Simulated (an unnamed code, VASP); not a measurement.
# Two plane-wave programs on Ca

```
Ca
1.0
    -2.16269    2.16269    2.16269
     2.16269   -2.16269    2.16269
     2.16269    2.16269   -2.16269
Ca
1
Direct
  0.00000 0.00000 0.00000
```

Alike in both runs: functional PBEsol; k mesh 18 × 18 × 18; occupations gaussian, width 0.1 eV; no spin polarisation.

The unnamed code relaxed the structure, and its values are those at the end. VASP's run is a single point on that final structure, the one shown.

|  | VASP | unnamed code |
| --- | --- | --- |
| version | VASP 6.6.1 | unnamed code |
| potentials or method | VASP PAW PBE potentials, release 64 (Ca_sv) | scalar-relativistic, plane waves, PAW |
| plane-wave cutoff (eV) | 520 | 420 |
| valence electrons in the cell | 10 | 10 |

|  | VASP | unnamed code | unnamed code less VASP |
| --- | --- | --- | --- |
| gap on the k mesh at the Fermi level (eV) | none | none | - |
| pressure (GPa) | 0.0 | 0.0 | -0.01 |

VASP's potentials were made for PBE, not for PBEsol. A gap of «none» marks a metal or a gap that the smearing closes.
